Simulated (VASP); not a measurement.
# Si3Ge (R3m) in VASP: a series of runs

Aim: see how the results for Si3Ge move with the level of theory and the settings. Levels: r2SCAN, PBE. Tasks: single point.

Everything below comes from runs of VASP 6.6.1. Logs are shortened: lines on timing, memory, paths and dates and some standing lists are left out, and cuts for length are marked.

## 1. The cell of the first run

Symmetry: R3m, No. 160, trigonal system. The conventional cell has a = 3.885 Å, b = 3.885 Å, c = 19.023 Å, α = 90.00°, β = 90.00°, γ = 120.00°. Si (site symmetry 3m) has 3 Si at 2.37 Å and 1 Ge at 2.40 Å within 3.1 Å. Si (site symmetry 3m) has 1 Si at 2.35 Å and 3 Ge at 2.39 Å within 3.1 Å. Si (site symmetry 3m) has 4 Si at 2.35 to 2.37 Å within 3.1 Å. Ge (site symmetry 3m) has 4 Si at 2.39 to 2.40 Å within 3.2 Å.

## 2. Single point, r2SCAN

Input file POSCAR:

```
Si3Ge
1.0
    1.9426527485      1.1215910873      6.3409676197
   -1.9426527485      1.1215910873      6.3409676197
    0.0000000000     -2.2431821746      6.3409676197
Si Ge
3 1
Direct
    1.0013363433      0.0013363433      0.0013363433
    0.4987055951      0.4987055951      0.4987055951
    0.3750071689      0.3750071689      0.3750071689
    0.8749508926      0.8749508926      0.8749508926
```

Input file INCAR.step1:

```
SYSTEM = Si3Ge
PREC = Accurate
ENCUT = 520
ISMEAR = 0
SIGMA = 0.01
LREAL = .False.
LASPH = .True.
NELM = 100
NBANDS = 21
GGA = PE
ALGO = Normal
EDIFF = 1E-4
LWAVE = .True.
LCHARG = .False.
```

Input file INCAR.step2:

```
SYSTEM = Si3Ge
PREC = Accurate
ENCUT = 520
EDIFF = 1E-7
ISMEAR = 0
SIGMA = 0.01
LREAL = .False.
LASPH = .True.
NELM = 100
ALGO = Normal
ISIF = 2
LWAVE = .False.
LCHARG = .False.
METAGGA = R2SCAN
LMIXTAU = .True.
NBANDS = 21
ISTART = 1
```

Input file KPOINTS:

```
regular mesh
0
Gamma
  8 8 8
  0 0 0
```

Potentials or basis: VASP PAW PBE potentials, release 64 (Si, Ge_d).

Command:

```bash
$ cat potpaw_PBE.64/Si/POTCAR potpaw_PBE.64/Ge_d/POTCAR > POTCAR
$ cp INCAR.step1 INCAR
$ mpirun -np 1 vasp_std > vasp.out
$ cp INCAR.step2 INCAR
$ mpirun -np 1 vasp_std > vasp.out
```

OUTCAR:

```text
SYSTEM = Si3Ge
   PREC = Accurate
   ENCUT = 520
   EDIFF = 1E-7
   ISMEAR = 0
   LREAL = .False.
   LASPH = .True.
   NELM = 100
   ISIF = 2
   METAGGA = R2SCAN
   ISTART = 1

 ion  position               nearest neighbor table
   1  0.001  0.001  0.001-   3 2.37   3 2.37   3 2.37   4 2.40
   2  0.499  0.499  0.499-   3 2.35   4 2.39   4 2.39   4 2.39
   3  0.375  0.375  0.375-   2 2.35   1 2.37   1 2.37   1 2.37
   4  0.875  0.875  0.875-   2 2.39   2 2.39   2 2.39   1 2.40

  LATTYP: Found a trigonal (rhomboedric) cell.
 ALAT       =     6.7260491094
 COS(alpha) =     0.8331599614

  Lattice vectors:

 A1 = (   1.9426527485,   1.1215910873,   6.3409676197)
 A2 = (  -1.9426527485,   1.1215910873,   6.3409676197)
 A3 = (   0.0000000000,  -2.2431821746,   6.3409676197)

Analysis of symmetry for initial positions (statically):
=====================================================================
 Subroutine PRICEL returns:
 Original cell was already a primitive cell.

 Routine SETGRP: Setting up the symmetry group for a
 trigonal (rhombohedral) supercell.

 Subroutine GETGRP returns: Found  6 space group operations
 (whereof  6 operations were pure point group operations)
 out of a pool of 12 trial point group operations.

The static configuration has the point symmetry C_3v.

Analysis of symmetry for dynamics (positions and initial velocities):
=====================================================================
 Subroutine PRICEL returns:
 Original cell was already a primitive cell.

 Routine SETGRP: Setting up the symmetry group for a
 trigonal (rhombohedral) supercell.

 Subroutine GETGRP returns: Found  6 space group operations
 (whereof  6 operations were pure point group operations)
 out of a pool of 12 trial point group operations.

The dynamic configuration has the point symmetry C_3v.

 Subroutine INISYM returns: Found  6 space group operations
 (whereof  6 operations are pure point group operations),
 and found     1 'primitive' translations

----------------------------------------------------------------------------------------

                                     Primitive cell

  volume of cell :      82.8966

  direct lattice vectors                    reciprocal lattice vectors
     1.942652749  1.121591087  6.340967620     0.257380018  0.148598423  0.052568213
    -1.942652749  1.121591087  6.340967620    -0.257380018  0.148598423  0.052568213
     0.000000000 -2.243182175  6.340967620     0.000000000 -0.297196846  0.052568213

  length of vectors
     6.726049109  6.726049109  6.726049109     0.301810176  0.301810176  0.301810176

  position of ions in fractional coordinates (direct lattice)
     0.001336343  0.001336343  0.001336343
     0.498705595  0.498705595  0.498705595
     0.375007169  0.375007169  0.375007169
     0.874950893  0.874950893  0.874950893

  ion indices of the primitive-cell ions
   primitive index   ion index
                 1           1
                 2           2
                 3           3
                 4           4

----------------------------------------------------------------------------------------

 KPOINTS: regular mesh

Automatic generation of k-mesh.
 Grid dimensions read from file:
 generate k-points for:    8    8    8

 Generating k-lattice:

  Cartesian coordinates                     Fractional coordinates (reciprocal lattice)
     0.032172502  0.018574803  0.006571027     0.125000000 -0.000000000  0.000000000
    -0.032172502  0.018574803  0.006571027    -0.000000000  0.125000000  0.000000000
     0.000000000 -0.037149606  0.006571027     0.000000000  0.000000000  0.125000000

  Length of vectors
     0.037726272  0.037726272  0.037726272

  Shift w.r.t. Gamma in fractional coordinates (k-lattice)
     0.000000000  0.000000000  0.000000000

 Subroutine IBZKPT returns following result:
 ===========================================

 Found     65 irreducible k-points:

 Following reciprocal coordinates:
            Coordinates               Weight
  0.000000  0.000000  0.000000      1.000000
  0.125000 -0.000000  0.000000      6.000000
  0.250000 -0.000000  0.000000      6.000000
  0.375000  0.000000  0.000000      6.000000
  0.500000 -0.000000  0.000000      3.000000
  0.125000  0.125000  0.000000      6.000000
[... 16 lines left out ...]
  0.250000  0.125000  0.125000      6.000000
  0.375000  0.125000  0.125000      6.000000
 [... further k-points ...]
   k-points           NKPTS =     65   k-points in BZ     NKDIM =     65   number of bands    NBANDS=     21
   number of dos      NEDOS =    301   number of ions     NIONS =      4
   total plane-waves  NPLWV = 125000
   dimension x,y,z NGX =    50 NGY =   50 NGZ =   50
   dimension x,y,z NGXF=   100 NGYF=  100 NGZF=  100
   ions per type =               3   1
   NGX,Y,Z   is equivalent  to a cutoff of  12.36, 12.36, 12.36 a.u.
   NGXF,Y,Z  is equivalent  to a cutoff of  24.72, 24.72, 24.72 a.u.
 SYSTEM =  Si3Ge
   PREC   = accura    normal or accurate (medium, high low for compatibility)
   ISTART =      1    job   : 0-new  1-cont  2-samecut
   ICHARG =      0    charge: 1-file 2-atom 10-const
   ISPIN  =      1    spin polarized calculation?
   LNONCOLLINEAR =      F non collinear calculations
   LSORBIT =      F    spin-orbit coupling
   LASPH  =      T    aspherical Exc in radial PAW
   ENCUT  =  520.0 eV  38.22 Ry    6.18 a.u.  12.51 12.51 12.51*2*pi/ulx,y,z
   NELM   =    100;   NELMIN=  2; NELMDL=  0     # of ELM steps
   EDIFF  = 0.1E-06   stopping-criterion for ELM
   LREAL  =      F    real-space projection
   EDIFFG = 0.1E-05   stopping-criterion for IOM
   NSW    =      0    number of steps for IOM
   IBRION =     -1    ionic relax: 0-MD 1-quasi-New 2-CG
   NFREE  =      0    steps in history (QN), initial steepest desc. (CG)
   ISIF   =      2    stress and relaxation
   ISYM   =      2    0-nonsym 1-usesym 2-fastsym
   POTIM  = 0.5000    time-step for ionic-motion
   TEBEG  =    0.0;   TEEND  =   0.0 temperature during run
   PSTRESS=    0.0 pullay stress
   NELECT =      26.0000    total number of electrons
   NUPDOWN=      -1.0000    fix difference up-down
   EMIN   =  10.00;   EMAX   =-10.00  energy-range for DOS
   EFERMI =   0.00;   METHOD = LEGACY
   ISMEAR =     0;   SIGMA  =   0.01  broadening in eV -4-tet -1-fermi 0-gaus
   EFERMI_NEDOS =   21; number of points for ismear=-14 and -15
   IALGO  =     38    algorithm
   IMIX   =      4    mixing-type and parameters
     AMIX     =   0.40;   BMIX     =  1.00
     AMIX_MAG =   1.60;   BMIX_MAG =  1.00
  volume/ion in A,a.u.               =      20.72       139.85
  Fermi-wavevector in a.u.,A,eV,Ry     =   1.112296  2.101935 16.833166  1.237203
  Thomas-Fermi vector in A             =   2.248869
   LORBIT       =      0    0 simple, 1 ext, 2 COOP (PROOUT), +10 PAW based schemes
   METAGGA = R2SCAN    functional components
   LHFCALC =     F    Hartree Fock is set to
   AEXX    =    0.0000 exact exchange contribution
   IVDW    =     0    specifies the selected vdW correction
   LEPSILON=     F    determine dielectric tensor
   LRPA    =     F    only Hartree local field effects (RPA)
 non-spin polarized calculation
 Gauss-broadening in eV      SIGMA  =   0.01
  energy-cutoff  :      520.00
  volume of cell :       82.90
 maximum number of plane-waves:      2253
   NGX = 25   NGY = 25   NGZ = 25

 number of electron      26.0000007 magnetization

 Free energy of the ion-electron system (eV)
  ---------------------------------------------------
  ext. energy  EPLUGINS =         0.00000000
  ---------------------------------------------------
  free energy    TOTEN  =       -40.15575653 eV

  energy without entropy =      -40.15575653  energy(sigma->0) =      -40.15575653

 E-fermi :   5.6029     XC(G=0): -10.1122

 val. band max:        5.4805891257   @ k =   0.0000   0.0000   0.0000
 cond. band min:       6.2529169486   @ k =  -0.3750  -0.3750   0.2500
 fundamental gap:      0.7723278229
 Fermi energy:         5.6028996085

 k-point     1 :       0.0000    0.0000    0.0000
  band No.  band energies     occupation
      1     -19.3971      2.00000
      2     -19.3930      2.00000
      3     -19.3930      2.00000
      4     -19.3610      2.00000
      5     -19.3610      2.00000
      6      -7.2779      2.00000
[... 13 lines left out ...]
     20       9.1682      0.00000
     21      13.5633      0.00000

 k-point     2 :       0.1250   -0.0000    0.0000
  band No.  band energies     occupation
      1     -19.3966      2.00000
      2     -19.3930      2.00000
      3     -19.3919      2.00000
      4     -19.3614      2.00000
      5     -19.3606      2.00000
      6      -7.0852      2.00000
[... 13 lines left out ...]
     20       9.8307      0.00000
     21      12.9856      0.00000

 k-point     3 :       0.2500   -0.0000    0.0000
  band No.  band energies     occupation
      1     -19.3970      2.00000
      2     -19.3916      2.00000
      3     -19.3894      2.00000
      4     -19.3624      2.00000
      5     -19.3595      2.00000
      6      -6.5167      2.00000
[... 13 lines left out ...]
     20      11.3430      0.00000
     21      12.7451      0.00000

 k-point     4 :       0.3750    0.0000    0.0000
  band No.  band energies     occupation
      1     -19.3983      2.00000
      2     -19.3894      2.00000
      3     -19.3872      2.00000
      4     -19.3633      2.00000
      5     -19.3581      2.00000
      6      -5.6148      2.00000
[... 13 lines left out ...]
     20      12.4668      0.00000
     21      12.6197      0.00000

 k-point     5 :       0.5000   -0.0000    0.0000
  band No.  band energies     occupation
      1     -19.3989      2.00000
      2     -19.3885      2.00000
      3     -19.3863      2.00000
      4     -19.3636      2.00000
      5     -19.3574      2.00000
      6      -4.6868      2.00000
[... 13 lines left out ...]
     20      11.6027      0.00000
     21      12.1572      0.00000

 k-point     6 :       0.1250    0.1250    0.0000
  band No.  band energies     occupation
      1     -19.3966      2.00000
      2     -19.3930      2.00000
      3     -19.3919      2.00000
      4     -19.3614      2.00000
      5     -19.3606      2.00000
      6      -7.0686      2.00000
[... 13 lines left out ...]
     20      10.1194      0.00000
     21      13.1488      0.00000

 k-point     7 :       0.2500    0.1250    0.0000
  band No.  band energies     occupation
      1     -19.3962      2.00000
      2     -19.3929      2.00000
      3     -19.3898      2.00000
      4     -19.3621      2.00000
      5     -19.3600      2.00000
      6      -6.6721      2.00000
[... 13 lines left out ...]
     20      11.6700      0.00000
     21      12.0388      0.00000
[... 291 lines left out ...]
      1     -19.3951      2.00000
      2     -19.3894      2.00000
      3     -19.3877      2.00000
      4     -19.3619      2.00000
      5     -19.3596      2.00000
      6      -4.4047      2.00000
[... 13 lines left out ...]
     20      13.0919      0.00000
     21      13.5541      0.00000

 k-point    21 :       0.5000    0.5000    0.0000
  band No.  band energies     occupation
      1     -19.3988      2.00000
      2     -19.3885      2.00000
      3     -19.3863      2.00000
      4     -19.3636      2.00000
      5     -19.3574      2.00000
      6      -4.9305      2.00000
[... 13 lines left out ...]
     20      16.0112      0.00000
     21      16.0249      0.00000

 k-point    22 :       0.1250    0.1250    0.1250
  band No.  band energies     occupation
      1     -19.3971      2.00000
      2     -19.3930      2.00000
      3     -19.3930      2.00000
      4     -19.3610      2.00000
      5     -19.3610      2.00000
      6      -7.2267      2.00000
[... 13 lines left out ...]
     20       9.2008      0.00000
     21      13.6305      0.00000

 k-point    23 :       0.2500    0.1250    0.1250
  band No.  band energies     occupation
      1     -19.3966      2.00000
      2     -19.3930      2.00000
      3     -19.3919      2.00000
      4     -19.3615      2.00000
      5     -19.3606      2.00000
      6      -6.9999      2.00000
[... 13 lines left out ...]
     20       9.7768      0.00000
     21      12.5893      0.00000

 k-point    24 :       0.3750    0.1250    0.1250
  band No.  band energies     occupation
      1     -19.3970      2.00000
      2     -19.3916      2.00000
      3     -19.3894      2.00000
      4     -19.3624      2.00000
      5     -19.3595      2.00000
      6      -6.3960      2.00000
[... 13 lines left out ...]
     20      11.3260      0.00000
     21      12.6150      0.00000

 [... further k-points ...]

------------------------ aborting loop because EDIFF is reached ----------------------------------------

  FORCE on cell =-STRESS in cart. coord.  units (eV):
  Direction    XX          YY          ZZ          XY          YZ          ZX
  --------------------------------------------------------------------------------------
  -------------------------------------------------------------------------------------
  Total       -0.0708140     -0.0708140     -0.0721039      0.0000000      0.0000000      0.0000000
  in kB       -1.3686533     -1.3686533     -1.3935830      0.0000000      0.0000000      0.0000000
  external PRESSURE =      -1.3769632 kB  Pullay stress =       0.0000000 kB

 VOLUME and BASIS-vectors are now :
 -----------------------------------------------------------------------------
  energy-cutoff  :      520.00
  volume of cell :       82.90
      direct lattice vectors                 reciprocal lattice vectors
     1.942652749  1.121591087  6.340967620     0.257380018  0.148598423  0.052568213
    -1.942652749  1.121591087  6.340967620    -0.257380018  0.148598423  0.052568213
     0.000000000 -2.243182175  6.340967620     0.000000000 -0.297196846  0.052568213

 POSITION                                       TOTAL-FORCE (eV/Angst)
 -----------------------------------------------------------------------------------
      0.00000      0.00000      0.02542         0.000000      0.000000      0.016382
      0.00000      0.00000      9.48683         0.000000      0.000000     -0.018737
      0.00000      0.00000      7.13372         0.000000     -0.000000     -0.000539
      0.00000      0.00000     16.64411         0.000000     -0.000000      0.002894
 -----------------------------------------------------------------------------------
    total drift:                               -0.000000      0.000000      0.001028

  FREE ENERGIE OF THE ION-ELECTRON SYSTEM (eV)
  ---------------------------------------------------
  free  energy   TOTEN  =       -40.1557565338 eV

  energy  without entropy=      -40.1557565338  energy(sigma->0) =      -40.15575653
```

It took 13 min on 1 thread of Intel Xeon Platinum 8488C (Sapphire Rapids), shared host; peak memory 0.43 GiB.

What came out:

```yaml
Free_energy: -40.1558 eV
Pressure: -0.1 GPa
Largest_force: 0.019 eV/Å
Band_gap_on_the_k_mesh: 0.77 eV, indirect (least direct gap 1.45 eV)
```

Forces on the atoms (eV/Å):
```
Si   0.000  0.000  0.016
Si   0.000  0.000 -0.019
Si   0.000  0.000 -0.001
Ge   0.000  0.000  0.003
```

Levels at points of the mesh, in eV from the valence-band top:
| k point | band 9 | band 10 | band 11 | band 12 | band 13 | band 14 | band 15 | band 16 | band 17 | band 18 |
| --- | --- | --- | --- | --- | --- | --- | --- | --- | --- | --- |
| (0.00, 0.00, 0.00) | -1.38 | -1.38 | -0.03 | 0.00 | 0.00 | 1.45 | 2.68 | 2.68 | 2.75 | 3.03 |
| (0.50, 0.00, 0.00) | -6.72 | -3.79 | -3.71 | -2.50 | -2.31 | 1.53 | 1.94 | 4.68 | 4.97 | 5.91 |
| (0.50, 0.50, 0.00) | -7.37 | -3.10 | -3.09 | -1.35 | -1.35 | 0.80 | 0.98 | 1.59 | 3.66 | 3.71 |
| (0.50, 0.50, 0.50) | -4.08 | -1.03 | -1.03 | -0.70 | -0.70 | 1.98 | 2.03 | 3.53 | 3.53 | 3.97 |

Caveat: the PAW data sets were made with another functional, which shifts forces and pressure a little.

## 3. Single point, PBE (volume changed by -6%)

Input file INCAR:

```
  ALGO = Normal
  EDIFF = 1E-7
  ENCUT = 520
  GGA = PE
  ISIF = 2
  ISMEAR = 0
  LASPH = T
  LCHARG = F
  LREAL = F
  LWAVE = F
  NBANDS = 21
  NELM = 60
  PREC = Accurate
  SIGMA = 0.01
```

Input file KPOINTS:

```
k-points
0
Gamma
  6 6 6
```

Input file POSCAR:

```
Si3Ge
1.0
    1.9165537069      1.1065227986      6.2561582548
   -1.9165537069      1.1065227986      6.2561582548
    0.0000000000     -2.2130455971      6.2561582548
Si Ge
3 1
Direct
    1.0016055264      0.0016055264      0.0016055264
    0.4984313415      0.4984313415      0.4984313415
    0.3750055377      0.3750055377      0.3750055377
    0.8749575943      0.8749575943      0.8749575943
```

Potentials or basis: VASP PAW PBE potentials, release 64 (Si, Ge_d).

Command:

```bash
$ cat potpaw_PBE.64/Si/POTCAR potpaw_PBE.64/Ge_d/POTCAR > POTCAR
$ mpirun -np 1 vasp_std > vasp.out
```

Wall time 93 s (1 thread of Intel Xeon 6975P-C (Granite Rapids), shared host); peak memory 0.35 GiB.

The run converged. Its results:

| Quantity | Value |
| --- | --- |
| Free energy | -20.6208 eV |
| Pressure | 5.7 GPa |
| Largest force | 0.039 eV/Å |
| Band gap on the k mesh | 0.51 eV, indirect (least direct gap 1.27 eV) |

Forces in eV/Å, atoms in the order of the input:
```
Si   0.000  0.000 -0.006
Si   0.000  0.000  0.021
Si   0.000  0.000 -0.039
Ge   0.000  0.000  0.024
```

Stress tensor (GPa, compression positive):
```
5.79 0.00 0.00
0.00 5.79 0.00
0.00 0.00 5.55
```

Levels at points of the mesh, in eV from the valence-band top:
```
           k point  band 9  band 10  band 11  band 12  band 13  band 14  band 15  band 16  band 17  band 18
(0.00, 0.00, 0.00)   -1.36    -1.36    -0.04     0.00     0.00     1.27     2.49     2.49     2.58     2.91
(0.50, 0.00, 0.00)   -6.59    -3.79    -3.71    -2.49    -2.27     1.23     1.68     4.35     4.65     5.63
(0.50, 0.50, 0.00)   -7.28    -3.06    -3.05    -1.32    -1.32     0.51     0.68     1.39     3.39     3.44
(0.50, 0.50, 0.50)   -4.02    -1.03    -1.03    -0.68    -0.68     1.76     1.88     3.29     3.29     3.77
```

 A k mesh can miss the band edges.

[end of part 1 of 2]
